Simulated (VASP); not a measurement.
Crystal: PtF2.

```
Pt F
1.0
     0.00000    3.67393    3.67393
     3.67393    0.00000    3.67393
     3.67393    3.67393    0.00000
Pt F
2 4
Direct
  0.50000 0.50000 0.50000
  0.75000 0.75000 0.75000
  0.12500 0.12500 0.12500
  0.62500 0.12500 0.12500
  0.12500 0.12500 0.62500
  0.12500 0.62500 0.12500
```

The cell was generated, and may not be a known phase.

* Program: VASP 6.6.1
* Task: relaxation of cell and atoms
* Functional: PBE
* Potentials or basis: VASP PAW PBE potentials, release 64 (Pt, F)
* Cutoff: 600 eV
* k mesh: 3 × 3 × 3
* Occupations: gaussian, width 0.15 eV
* Spin: no spin polarisation

At the start: pressure -16.5 GPa; volume 16.53 Å³/atom.

Question: How do energy, volume and symmetry change on relaxing?

Answer: Over 4 steps the energy falls by 412.9 meV/atom and the volume is 11.30 Å³/atom (-31.7 %); space group Fd-3m (No. 227, to 0.1 Å) before and after.

Step by step:
```tsv
step	energy change (eV)	largest force (eV/Å)	pressure (GPa)	volume (Å³)
1	0.0000	0.0000	-16.46	99.18
2	-2.1320	0.0000	-11.03	76.75
3	-2.4749	0.0000	-1.20	68.62
4	-2.4772	0.0000	0.33	67.79
```

Final structure:
```
Pt F
1.0
     0.00000    3.23620    3.23620
     3.23620    0.00000    3.23620
     3.23620    3.23620    0.00000
Pt F
2 4
Direct
  0.50000 0.50000 0.50000
  0.75000 0.75000 0.75000
  0.12500 0.12500 0.12500
  0.62500 0.12500 0.12500
  0.12500 0.12500 0.62500
  0.12500 0.62500 0.12500
```

Caveat: the k points lie up to 0.56 Å⁻¹ apart in the final cell; the volume moved by over 15 % at a fixed basis, so the end points are rough.

The PBE cell relaxation behind this (6 atoms in its input) needed 3.1 min of wall time on one MPI rank of Intel Xeon (Emerald Rapids). Command: `mpirun -np 1 vasp_std > vasp.out`. The host was shared with other jobs, which can slow a run.
